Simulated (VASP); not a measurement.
# Ga3BSb2 (P4/mmm) in VASP: notebook

Ga3BSb2 is run at these levels: PBE; tasks: single point, relaxation of cell and atoms.

Everything below comes from runs of VASP 6.6.1. Logs are shortened: lines on timing, memory, paths and dates and some standing lists are left out, and cuts for length are marked.

### 1 The cell of the first run

Symmetry: P4/mmm, No. 123, tetragonal system. Conventional cell: a = 3.390 Å, b = 3.390 Å, c = 10.264 Å, α = 90.00°, β = 90.00°, γ = 90.00°. Within 3.8 Å of Ga (site symmetry 4mm) lie 4 B at 2.91 Å and 4 Sb at 2.93 Å and 6 Ga at 3.30 to 3.48 Å. Within 3.9 Å of Ga (site symmetry 4/mmm) lie 8 Sb at 3.00 Å and 6 Ga at 3.39 to 3.48 Å. B (site symmetry 4/mmm) has 8 Ga at 2.91 Å and 2 Sb at 3.33 Å and 4 B at 3.39 Å within 3.8 Å. Within 3.9 Å of Sb (site symmetry 4mm) lie 8 Ga at 2.93 to 3.00 Å and 1 B at 3.33 Å and 5 Sb at 3.39 to 3.60 Å.

The cell was generated, and may not be a known phase.

### 2 Single point, PBE

File INCAR:

```
SYSTEM = Ga3BSb2
ALGO = Normal
EDIFF = 1E-7
ENCUT = 520
GGA = PE
ISIF = 2
ISMEAR = 0
LASPH = .True.
LCHARG = .True.
LELF = .True.
LREAL = .False.
LVHAR = .True.
LWAVE = .False.
NBANDS = 35
NELM = 100
PREC = Accurate
SIGMA = 0.1
```

File KPOINTS:

```
k-points
0
Gamma
  6 6 2
  0 0 0
```

File POSCAR:

```
Ga3BSb2
1.0
    3.3902328300      0.0000000000      0.0000000000
    0.0000000000      3.3902328300      0.0000000000
    0.0000000000      0.0000000000     10.2643885900
Ga B Sb
3 1 2
Direct
    0.0000000000      0.0000000000      0.8390681100
    0.0000000000      0.0000000000      0.1609318900
    0.0000000000      0.0000000000      0.5000000000
    0.5000000000      0.5000000000      0.0000000000
    0.5000000000      0.5000000000      0.3248246900
    0.5000000000      0.5000000000      0.6751753100
```

Potentials or basis: VASP PAW PBE potentials, release 64 (Ga_d, B, Sb).

Started as:

```bash
> cat potpaw_PBE.64/Ga_d/POTCAR potpaw_PBE.64/B/POTCAR potpaw_PBE.64/Sb/POTCAR > POTCAR
> mpirun -np 1 vasp_std > vasp.out
```

OUTCAR:

```text
SYSTEM = Ga3BSb2
   EDIFF = 1E-7
   ENCUT = 520
   GGA = PE
   ISIF = 2
   ISMEAR = 0
   LASPH = .True.
   LREAL = .False.
   NELM = 100
   PREC = Accurate

 ion  position               nearest neighbor table
   1  0.000  0.000  0.839-   6 2.93   6 2.93   6 2.93   6 2.93
   2  0.000  0.000  0.161-   5 2.93   5 2.93   5 2.93   5 2.93
   3  0.000  0.000  0.500-   5 3.00   6 3.00   5 3.00   6 3.00   5 3.00   6 3.00   5 3.00   6 3.00

   4  0.500  0.500  0.000-
   5  0.500  0.500  0.325-   2 2.93   2 2.93   2 2.93   2 2.93   3 3.00   3 3.00   3 3.00   3 3.00
                             6 3.60
   6  0.500  0.500  0.675-   1 2.93   1 2.93   1 2.93   1 2.93   3 3.00   3 3.00   3 3.00   3 3.00
                             5 3.60

  LATTYP: Found a simple tetragonal cell.
 ALAT       =     3.3902328300
 C/A-ratio  =     3.0276352996

  Lattice vectors:

 A1 = (   3.3902328300,   0.0000000000,   0.0000000000)
 A2 = (   0.0000000000,   3.3902328300,   0.0000000000)
 A3 = (   0.0000000000,   0.0000000000,  10.2643885900)

Analysis of symmetry for initial positions (statically):
=====================================================================
 Subroutine PRICEL returns:
 Original cell was already a primitive cell.

 Routine SETGRP: Setting up the symmetry group for a
 simple tetragonal supercell.

 Subroutine GETGRP returns: Found 16 space group operations
 (whereof 16 operations were pure point group operations)
 out of a pool of 16 trial point group operations.

The static configuration has the point symmetry D_4h.

Analysis of symmetry for dynamics (positions and initial velocities):
=====================================================================
 Subroutine PRICEL returns:
 Original cell was already a primitive cell.

 Routine SETGRP: Setting up the symmetry group for a
 simple tetragonal supercell.

 Subroutine GETGRP returns: Found 16 space group operations
 (whereof 16 operations were pure point group operations)
 out of a pool of 16 trial point group operations.

The dynamic configuration has the point symmetry D_4h.

 Subroutine INISYM returns: Found 16 space group operations
 (whereof 16 operations are pure point group operations),
 and found     1 'primitive' translations

----------------------------------------------------------------------------------------

                                     Primitive cell

  volume of cell :     117.9756

  direct lattice vectors                    reciprocal lattice vectors
     3.390232830  0.000000000  0.000000000     0.294964992  0.000000000  0.000000000
     0.000000000  3.390232830  0.000000000     0.000000000  0.294964992  0.000000000
     0.000000000  0.000000000 10.264388590     0.000000000  0.000000000  0.097424215

  length of vectors
     3.390232830  3.390232830 10.264388590     0.294964992  0.294964992  0.097424215

  position of ions in fractional coordinates (direct lattice)
     0.000000000  0.000000000  0.839068110
     0.000000000  0.000000000  0.160931890
     0.000000000  0.000000000  0.500000000
     0.500000000  0.500000000  0.000000000
     0.500000000  0.500000000  0.324824690
     0.500000000  0.500000000  0.675175310

  ion indices of the primitive-cell ions
   primitive index   ion index
                 1           1
                 2           2
                 3           3
                 4           4
                 5           5
                 6           6

----------------------------------------------------------------------------------------

 KPOINTS: k-points

Automatic generation of k-mesh.
 Grid dimensions read from file:
 generate k-points for:    6    6    2

 Generating k-lattice:

  Cartesian coordinates                     Fractional coordinates (reciprocal lattice)
     0.049160832  0.000000000  0.000000000     0.166666667  0.000000000  0.000000000
     0.000000000  0.049160832  0.000000000     0.000000000  0.166666667  0.000000000
     0.000000000  0.000000000  0.048712107     0.000000000  0.000000000  0.500000000

  Length of vectors
     0.049160832  0.049160832  0.048712107

  Shift w.r.t. Gamma in fractional coordinates (k-lattice)
     0.000000000  0.000000000  0.000000000

 Subroutine IBZKPT returns following result:
 ===========================================

 Found     20 irreducible k-points:

 Following reciprocal coordinates:
            Coordinates               Weight
  0.000000  0.000000  0.000000      1.000000
  0.166667  0.000000  0.000000      4.000000
  0.333333  0.000000  0.000000      4.000000
  0.500000  0.000000  0.000000      2.000000
  0.166667  0.166667  0.000000      4.000000
  0.333333  0.166667  0.000000      8.000000
[... 12 lines left out ...]
  0.500000  0.333333  0.500000      4.000000
  0.500000  0.500000  0.500000      1.000000
   k-points           NKPTS =     20   k-points in BZ     NKDIM =     20   number of bands    NBANDS=     35
   number of dos      NEDOS =    301   number of ions     NIONS =      6
   total plane-waves  NPLWV =  62720
   dimension x,y,z NGX =    28 NGY =   28 NGZ =   80
   dimension x,y,z NGXF=    56 NGYF=   56 NGZF=  160
   ions per type =               3   1   2
   NGX,Y,Z   is equivalent  to a cutoff of  13.73, 13.73, 12.96 a.u.
   NGXF,Y,Z  is equivalent  to a cutoff of  27.46, 27.46, 25.91 a.u.
 SYSTEM =  Ga3BSb2
   PREC   = accura    normal or accurate (medium, high low for compatibility)
   ISTART =      0    job   : 0-new  1-cont  2-samecut
   ICHARG =      2    charge: 1-file 2-atom 10-const
   ISPIN  =      1    spin polarized calculation?
   LNONCOLLINEAR =      F non collinear calculations
   LSORBIT =      F    spin-orbit coupling
   LASPH  =      T    aspherical Exc in radial PAW
   ENCUT  =  520.0 eV  38.22 Ry    6.18 a.u.   6.30  6.30 19.08*2*pi/ulx,y,z
   NELM   =    100;   NELMIN=  2; NELMDL= -5     # of ELM steps
   EDIFF  = 0.1E-06   stopping-criterion for ELM
   LREAL  =      F    real-space projection
   EDIFFG = 0.1E-05   stopping-criterion for IOM
   NSW    =      0    number of steps for IOM
   IBRION =     -1    ionic relax: 0-MD 1-quasi-New 2-CG
   NFREE  =      0    steps in history (QN), initial steepest desc. (CG)
   ISIF   =      2    stress and relaxation
   ISYM   =      2    0-nonsym 1-usesym 2-fastsym
   POTIM  = 0.5000    time-step for ionic-motion
   TEBEG  =    0.0;   TEEND  =   0.0 temperature during run
   PSTRESS=    0.0 pullay stress
   NELECT =      52.0000    total number of electrons
   NUPDOWN=      -1.0000    fix difference up-down
   EMIN   =  10.00;   EMAX   =-10.00  energy-range for DOS
   EFERMI =   0.00;   METHOD = LEGACY
   ISMEAR =     0;   SIGMA  =   0.10  broadening in eV -4-tet -1-fermi 0-gaus
   EFERMI_NEDOS =   21; number of points for ismear=-14 and -15
   IALGO  =     38    algorithm
   IMIX   =      4    mixing-type and parameters
     AMIX     =   0.40;   BMIX     =  1.00
     AMIX_MAG =   1.60;   BMIX_MAG =  1.00
  volume/ion in A,a.u.               =      19.66       132.69
  Fermi-wavevector in a.u.,A,eV,Ry     =   1.245887  2.354385 21.119423  1.552234
  Thomas-Fermi vector in A             =   2.380089
   LORBIT       =      0    0 simple, 1 ext, 2 COOP (PROOUT), +10 PAW based schemes
   GGA     = PE    functional components
   LHFCALC =     F    Hartree Fock is set to
   AEXX    =    0.0000 exact exchange contribution
   IVDW    =     0    specifies the selected vdW correction
   LEPSILON=     F    determine dielectric tensor
   LRPA    =     F    only Hartree local field effects (RPA)
 non-spin polarized calculation
 Gauss-broadening in eV      SIGMA  =   0.10
  energy-cutoff  :      520.00
  volume of cell :      117.98
 maximum number of plane-waves:      3224
 NGX is ok and might be reduce to    28

 number of electron      52.0000015 magnetization

 Free energy of the ion-electron system (eV)
  ---------------------------------------------------
  ext. energy  EPLUGINS =         0.00000000
  ---------------------------------------------------
  free energy    TOTEN  =       -19.33132669 eV

  energy without entropy =      -19.32059141  energy(sigma->0) =      -19.32595905

 E-fermi :   6.9676     XC(G=0): -10.7489

 val. band max:        6.9058760526   @ k =   0.0000   0.0000   0.0000
 cond. band min:       6.9851781975   @ k =   0.1667   0.0000   0.5000
 fundamental gap:      0.0793021449
 Fermi energy:         6.9676134511

 k-point     1 :       0.0000    0.0000    0.0000
  band No.  band energies     occupation
      1      -8.0593      2.00000
      2      -8.0309      2.00000
      3      -7.9991      2.00000
      4      -7.9991      2.00000
      5      -7.9727      2.00000
      6      -7.9406      2.00000
[... 27 lines left out ...]
     34      12.4604      0.00000
     35      12.4622      0.00000

 k-point     2 :       0.1667    0.0000    0.0000
  band No.  band energies     occupation
      1      -8.0471      2.00000
      2      -8.0214      2.00000
      3      -8.0207      2.00000
      4      -7.9973      2.00000
      5      -7.9813      2.00000
      6      -7.9288      2.00000
[... 27 lines left out ...]
     34      12.5962      0.00000
     35      13.8318      0.00000

 k-point     3 :       0.3333    0.0000    0.0000
  band No.  band energies     occupation
      1      -8.0625      2.00000
      2      -8.0368      2.00000
      3      -7.9984      2.00000
      4      -7.9935      2.00000
      5      -7.9877      2.00000
      6      -7.9296      2.00000
[... 27 lines left out ...]
     34      12.7701      0.00000
     35      13.0619      0.00000

 k-point     4 :       0.5000    0.0000    0.0000
  band No.  band energies     occupation
      1      -8.0815      2.00000
      2      -8.0338      2.00000
      3      -8.0070      2.00000
      4      -7.9916      2.00000
      5      -7.9699      2.00000
      6      -7.9454      2.00000
[... 27 lines left out ...]
     34      12.7226      0.00000
     35      12.7866      0.00000

 k-point     5 :       0.1667    0.1667    0.0000
  band No.  band energies     occupation
      1      -8.0277      2.00000
      2      -8.0245      2.00000
      3      -8.0171      2.00000
      4      -8.0097      2.00000
      5      -7.9938      2.00000
      6      -7.9104      2.00000
[... 486 lines left out ...]
 k-point    18 :       0.3333    0.3333    0.5000
  band No.  band energies     occupation
      1      -8.0531      2.00000
      2      -8.0459      2.00000
      3      -8.0322      2.00000
      4      -7.9892      2.00000
      5      -7.9594      2.00000
      6      -7.9296      2.00000
[... 27 lines left out ...]
     34      10.7459      0.00000
     35      10.8978      0.00000

 k-point    19 :       0.5000    0.3333    0.5000
  band No.  band energies     occupation
      1      -8.0695      2.00000
      2      -8.0538      2.00000
      3      -8.0310      2.00000
      4      -7.9846      2.00000
      5      -7.9441      2.00000
      6      -7.9400      2.00000
[... 27 lines left out ...]
     34       9.5539      0.00000
     35       9.7621      0.00000

 k-point    20 :       0.5000    0.5000    0.5000
  band No.  band energies     occupation
      1      -8.0884      2.00000
      2      -8.0440      2.00000
      3      -8.0440      2.00000
      4      -7.9772      2.00000
      5      -7.9610      2.00000
      6      -7.9508      2.00000
[... 27 lines left out ...]
     34      10.7413      0.00000
     35      11.2776      0.00000

------------------------ aborting loop because EDIFF is reached ----------------------------------------

  FORCE on cell =-STRESS in cart. coord.  units (eV):
  Direction    XX          YY          ZZ          XY          YZ          ZX
  --------------------------------------------------------------------------------------
  -------------------------------------------------------------------------------------
  Total        3.3173742      3.3173742      1.8513331      0.0000000      0.0000000      0.0000000
  in kB       45.0518793     45.0518793     25.1421847      0.0000000      0.0000000      0.0000000
  external PRESSURE =      38.4153144 kB  Pullay stress =       0.0000000 kB

 VOLUME and BASIS-vectors are now :
 -----------------------------------------------------------------------------
  energy-cutoff  :      520.00
  volume of cell :      117.98
      direct lattice vectors                 reciprocal lattice vectors
     3.390232830  0.000000000  0.000000000     0.294964992  0.000000000  0.000000000
     0.000000000  3.390232830  0.000000000     0.000000000  0.294964992  0.000000000
     0.000000000  0.000000000 10.264388590     0.000000000  0.000000000  0.097424215

 POSITION                                       TOTAL-FORCE (eV/Angst)
 -----------------------------------------------------------------------------------
      0.00000      0.00000      8.61252         0.000000      0.000000      1.536462
      0.00000      0.00000      1.65187        -0.000000      0.000000     -1.536462
      0.00000      0.00000      5.13219         0.000000      0.000000      0.000000
      1.69512      1.69512      0.00000         0.000000      0.000000      0.000000
      1.69512      1.69512      3.33413         0.000000      0.000000     -0.153594
      1.69512      1.69512      6.93026         0.000000     -0.000000      0.153594
 -----------------------------------------------------------------------------------
    total drift:                               -0.000000     -0.000000      0.000000

  FREE ENERGIE OF THE ION-ELECTRON SYSTEM (eV)
  ---------------------------------------------------
  free  energy   TOTEN  =       -19.3313266938 eV

  energy  without entropy=      -19.3205914070  energy(sigma->0) =      -19.32595905
```

It took 88 s on 1 thread of Intel Xeon Platinum 8259CL at 2.50GHz (Skylake/Cascade Lake), shared host; peak memory 0.28 GiB.

What came out:

```yaml
Free_energy: -19.3313 eV
Pressure: 3.8 GPa
Largest_force: 1.536 eV/Å
Band_gap_on_the_k_mesh: zero (bands 26 and 27 overlap by 4.54 eV)
```

Forces in eV/Å, atoms in the order of the input:
```
Ga   0.000  0.000  1.536
Ga   0.000  0.000 -1.536
Ga   0.000  0.000  0.000
B    0.000  0.000  0.000
Sb   0.000  0.000 -0.154
Sb   0.000  0.000  0.154
```

Levels at points of the mesh, in eV from the Fermi level:
```tsv
k point	band 23	band 24	band 25	band 26	band 27	band 28
(0.00, 0.00, 0.00)	-0.11	-0.06	1.08	1.08	1.73	1.73
(0.50, 0.00, 0.00)	-2.89	-2.29	-2.27	2.27	2.42	3.08
(0.50, 0.50, 0.00)	-4.00	-3.71	-3.52	-2.27	-2.27	-0.96
(0.00, 0.00, 0.50)	0.05	0.55	0.55	1.12	1.13	2.40
(0.50, 0.00, 0.50)	-4.49	-0.61	0.12	0.74	0.77	2.58
(0.50, 0.50, 0.50)	-4.28	-4.14	-2.75	-1.94	-1.42	-1.42
```

Caveat: the cell stands under pressure; spin-orbit coupling is left out, which moves the levels of the heavy elements; forces of over 1 eV/Å act on the atoms, so gaps and moduli don't describe the material at rest.

(Continued in part 2 of 3.)

The gap in the log of VASP goes by the Fermi energy; the results here count the filled bands.